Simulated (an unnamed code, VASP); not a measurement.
**Ge: VASP beside the unnamed code**

The input INCAR:

```
ALGO     = Normal         # electronic algorithm
EDIFF    = 1E-6           # SCF threshold, eV
ENCUT    = 520            # plane-wave cutoff, eV
ISIF     = 2              # what is computed and relaxed
ISMEAR   = 0              # smearing method
LASPH    = True           # aspherical terms in the spheres
LCHARG   = False          # write CHGCAR
LREAL    = False          # projectors in reciprocal space
LWAVE    = False          # write WAVECAR
NBANDS   = 21             # bands
NELM     = 60             # most SCF steps
PREC     = Accurate       # precision mode
SIGMA    = 0.15           # smearing width, eV
```

File KPOINTS:

```
k-points
0
Gamma
  14 14 14
```

The input POSCAR:

```
Ge
1.0
    0.0000000000      2.7779676512      2.8762020514
    2.7779676512      0.0000000000      2.8762020514
    2.7779676512      2.7779676512      0.0000000000
Ge
2
Direct
    0.5029174098      0.4970825902      0.4970825902
    0.7470825902      0.7529174098      0.7529174098
```

Input for the unnamed code:

```yaml
crystal:
  lattice:
    - [0.0, 2.7779676512, 2.8762020514]
    - [2.7779676512, 0.0, 2.8762020514]
    - [2.7779676512, 2.7779676512, 0.0]
  atoms:
    - { symbol: Ge, position: [0.5029174098, 0.4970825902, 0.4970825902] }
    - { symbol: Ge, position: [0.7470825902, 0.7529174098, 0.7529174098] }
basis:
  ecutwfc: 420
kpoints:
  mp_grid: { grid: [14, 14, 14] }
hamiltonian:
  xc: lda
  pseudopotentials: { kind: paw, paw: { folder: soft_1 } }
scf:
  occupations: { method: gaussian, width: 0.15 }
output:
  forces: true
  stress: true
  eigenvalues: true
```

Change from the starting cell: mode 4 frozen in at -0.016 Å, strain +e along z and -e/2 along x and y +0.0233.

Alike in both runs: task single point; functional LDA; k mesh 14 × 14 × 14; occupations gaussian, width 0.15 eV; no spin polarisation.

|  | VASP | unnamed code |
| --- | --- | --- |
| version | VASP 6.6.1 | unnamed code |
| potentials or method | VASP PAW LDA potentials, release 64 (Ge_d), cutoff 520 eV | scalar-relativistic, plane waves, PAW |
| valence electrons in the cell | 28 | 28 |

|  | VASP | unnamed code | unnamed code less VASP |
| --- | --- | --- | --- |
| gap on the k mesh at the Fermi level (eV) | none | none | - |
| pressure (GPa) | 0.3 | 0.1 | -0.24 |
| traceless stress, the component that is largest in VASP (GPa) | -1.81 | -1.80 | +0.002 |
| rms of the force components (eV/Å) | 0.212 | 0.209 | -0.0028 |

LDA's correlation is that of Perdew and Zunger in VASP and of Perdew and Wang (1992) in the unnamed code. Atom by atom the forces differ by 0.003 eV/Å (rms over components). A gap of «none» marks a metal or a gap that the smearing closes.

Cost of the runs:

- unnamed code: 9.6 s of wall time on 1 thread of an AMD EPYC 9R45 (Zen 5), started by `dft run input.yaml --threads 1 --pin off --max-ram 2048MiB --backend cpu --events-out ev --progress --plain --runs-dir out`.

Each time is that of a single run on a host shared with other jobs, which can slow it. A time includes anything else that the run computed. The unnamed code was a development build. These times show the scale of the cost.
